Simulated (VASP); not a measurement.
Runs of VASP 6.6.1 on H3ClO. The structure is that of space group R3m (No. 160), or close to it. The cells are those of the table. 

```csv
cell,gap on the mesh (eV),pressure (GPa),largest force (eV/Å)
"a = 4.334 Å, angles 65.1°, 5 atoms",5.71,3.7,1.01
"a = 4.430 Å, angles 61.7°, 5 atoms",5.89,6.8,1.76
"a = 4.360 Å, angles 62.8°, 5 atoms",5.92,(b),1.90
"a = 4.266 Å, angles 66.3°, 5 atoms",5.71,(a),1.12
```

Alike in all rows: task single point; level PBEsol; potentials or basis VASP PAW PBE potentials, release 64 (H, Cl, O); no spin polarisation; k mesh 6 × 6 × 6; cutoff (eV) 600; smearing gaussian 0.05 eV.

Estimate the missing entries.

(a) 4.3; (b) 7.6.

Caveats: the PAW data sets were made with another functional, which shifts forces and pressure a little; the cell stands under pressure (at least some runs); the stress differs along the axes, from 2 to 9 GPa (at least some runs); the stress differs along the axes, from 2 to 10 GPa (at least some runs).

A k mesh can miss the band edges.

Cost: 4 timed runs behind this (PBEsol single point; inputs of 5 atoms) needed 28 to 64 s of wall time each, on one MPI rank of Intel Xeon (Emerald Rapids) or Intel Xeon 8481C. Launch command: `mpirun -np 1 vasp_std > vasp.out`. The hosts were shared with other jobs, which can slow a run.
